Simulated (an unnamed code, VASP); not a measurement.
**HgTe: VASP beside the unnamed code**

File INCAR:

```
ALGO = Normal
EDIFF = 1E-6
ENCUT = 520
GGA = PS
ISIF = 2
ISMEAR = 0
LASPH = True
LCHARG = False
LREAL = False
LWAVE = False
NBANDS = 26
NELM = 100
PREC = Accurate
SIGMA = 0.15
```

File KPOINTS:

```
k-points
0
Gamma
  12 12 8
```

Contents of POSCAR:

```
HgTe
1.0
    2.9995453784     -3.0001352822      0.0000000000
    2.9995453784      3.0001352822      0.0000000000
    0.0000000000      0.0000000000      6.0086701413
Hg Te
2 2
Direct
    0.2683708135      0.7316291865      0.7500000000
    0.7687343437      0.2312656563      0.2500000000
    0.7207013560      0.2792986440      0.7500000000
    0.2209679410      0.7790320590      0.2500000000
```

Input for the unnamed code:

```yaml
crystal:
  lattice:
    - [2.9995453784, -3.0001352822, 0.0]
    - [2.9995453784, 3.0001352822, 0.0]
    - [0.0, 0.0, 6.0086701413]
  atoms:
    - { symbol: Hg, position: [0.2683708135, 0.7316291865, 0.75] }
    - { symbol: Hg, position: [0.7687343437, 0.2312656563, 0.25] }
    - { symbol: Te, position: [0.720701356, 0.279298644, 0.75] }
    - { symbol: Te, position: [0.220967941, 0.779032059, 0.25] }
basis:
  ecutwfc: 420
kpoints:
  mp_grid: { grid: [12, 12, 8] }
hamiltonian:
  xc: pbesol
scf:
  occupations: { method: gaussian, width: 0.15 }
output:
  forces: true
  stress: true
  eigenvalues: true
```

Change from the starting cell: mode 7 (91.4 1/cm) frozen in, largest displacement +0.175 Å.

Alike in both runs: task single point; functional PBEsol; k mesh 12 × 12 × 8; occupations gaussian, width 0.15 eV; no spin polarisation.

|  | VASP | unnamed code |
| --- | --- | --- |
| version | VASP 6.6.1 | unnamed code |
| potentials or method | VASP PAW PBE potentials, release 64 (Hg, Te), cutoff 520 eV | scalar-relativistic, plane waves, PAW |
| valence electrons in the cell | 36 | 72 |

The unnamed code gave:

* gap on the k mesh at the Fermi level (eV): none
* pressure (GPa): 1.9
* traceless stress, the component that is largest in VASP (GPa): 4.10
* rms of the force components (eV/Å): 0.522

Q: Which values does VASP return?

A: gap on the k mesh at the Fermi level (eV): none; pressure (GPa): 2.1; traceless stress, the component that is largest in VASP (GPa): 4.19; rms of the force components (eV/Å): 0.535.

VASP's potentials were made for PBE, not for PBEsol. Atom by atom the forces differ by 0.013 eV/Å (rms over components). A gap of «none» marks a metal or a gap that the smearing closes. With one functional, cell and mesh, what is left measures potentials, basis and numerics. VASP's potentials hold 36 valence electrons a cell and the unnamed code's 72, so a difference there can come from the potentials and not from the codes.

Spin-orbit coupling is off throughout.

Run times:

- unnamed code: 23 s of wall time on 2 threads of an Intel Xeon 6975P-C (Granite Rapids), started by `dft run input.yaml --threads 2 --pin off --max-ram 5120MiB --backend cpu --events-out ev --progress --plain --runs-dir out`.

Each run was timed once on a shared host, so it is rough. A time includes anything else that the run computed. The unnamed code was a development build. These times show the scale of the cost.
